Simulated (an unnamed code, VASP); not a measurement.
# Al2W2O in VASP and in the unnamed code

```
CELL_PARAMETERS angstrom
4.54394 0.00000 0.00000
0.00000 4.54394 0.00000
0.00000 0.00000 4.79341
ATOMIC_POSITIONS crystal
Al 0.50000 0.50000 0.00000
Al 0.50000 0.50000 0.50000
W 0.00000 0.50000 0.00000
W 0.50000 0.00000 0.00000
O 0.00000 0.00000 0.00000
```

Alike in both runs: task relaxation of cell and atoms; functional PBE; k mesh 8 × 8 × 8; occupations gaussian, width 0.1 eV; no spin polarisation.

```csv
,VASP,unnamed code
version,VASP 6.6.1,unnamed code
potentials or method,"VASP PAW PBE potentials, release 64 (Al, W_sv, O)","scalar-relativistic, plane waves, PAW"
plane-wave cutoff (eV),600,420
valence electrons in the cell,40,40
```

```tsv
	VASP	unnamed code	unnamed code less VASP
gap on the k mesh at the Fermi level, each at its own relaxed structure (eV)	none	none	-
relaxed volume (Å³/atom)	19.78	19.75	-0.028
relaxed length of the cell vector where the two differ most in proportion (Å)	4.558	4.555	-0.0028
```

A gap of «none» marks a metal or a gap that the smearing closes.

Spin-orbit coupling is off throughout.

Time and hardware:

|  | VASP | unnamed code |
| --- | --- | --- |
| wall time | not given | 26 s |
| run on | 1 core | 1 thread |
| processor | AMD EPYC 7R13 | Intel Xeon Platinum 8581C (Emerald Rapids) |
| launch command | `mpirun -np 1 vasp_std > vasp.out` | `dft run input.yaml --threads 1 --pin off --max-ram 2560MiB --backend cpu --events-out ev --progress --plain --runs-dir out` |

Each time is that of a single run on a shared host, so it is rough. The unnamed code's time covers its whole relaxation, of 4 steps. The unnamed code was a development build.
